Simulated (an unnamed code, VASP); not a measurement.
# PtSO: VASP beside the unnamed code

```
Pt O S
1.0
     3.42649    0.00000    0.00000
    -1.71324    2.96743    0.00000
     0.00000    0.00000   29.10783
Pt O S
1 1 1
Direct
  0.00000 0.00000 0.31183
  0.33333 0.66667 0.34339
  0.66667 0.33333 0.27237
```

Change from the starting cell: hydrostatic strain +2.5%.

Alike in both runs: task single point; functional PBE; k mesh 12 × 12 × 1; occupations fermi-dirac, width 0.02 eV; no spin polarisation.

|  | VASP | unnamed code |
| --- | --- | --- |
| version | VASP 6.6.1 | unnamed code |
| potentials or method | VASP PAW PBE potentials, release 64 (Pt, O, S) | plane waves, PAW |
| plane-wave cutoff (eV) | 520 | 420 |
| valence electrons in the cell | 22 | 30 |

|  | VASP | unnamed code | unnamed code less VASP |
| --- | --- | --- | --- |
| gap on the k mesh at the Fermi level (eV) | 1.31 | 1.33 | +0.017 |
| rms of the force components (eV/Å) | 0.111 | 0.110 | -0.0002 |

Atom by atom the forces differ by 0.015 eV/Å (rms over components). VASP's potentials hold 22 valence electrons a cell and the unnamed code's 30, so a difference there can come from the potentials and not from the codes.

Neither program's run includes spin-orbit coupling.

How long it took:

- unnamed code: 3.4 s of wall time on 4 threads of an Arm Neoverse V2, started by `dft run input.yaml --threads 4 --pin off --max-ram 5529MiB --backend cpu --events-out ev --progress --plain --runs-dir out`.

Each time is that of a single run on a host shared with other jobs, which can slow it. A time includes anything else that the run computed. The unnamed code was a development build.
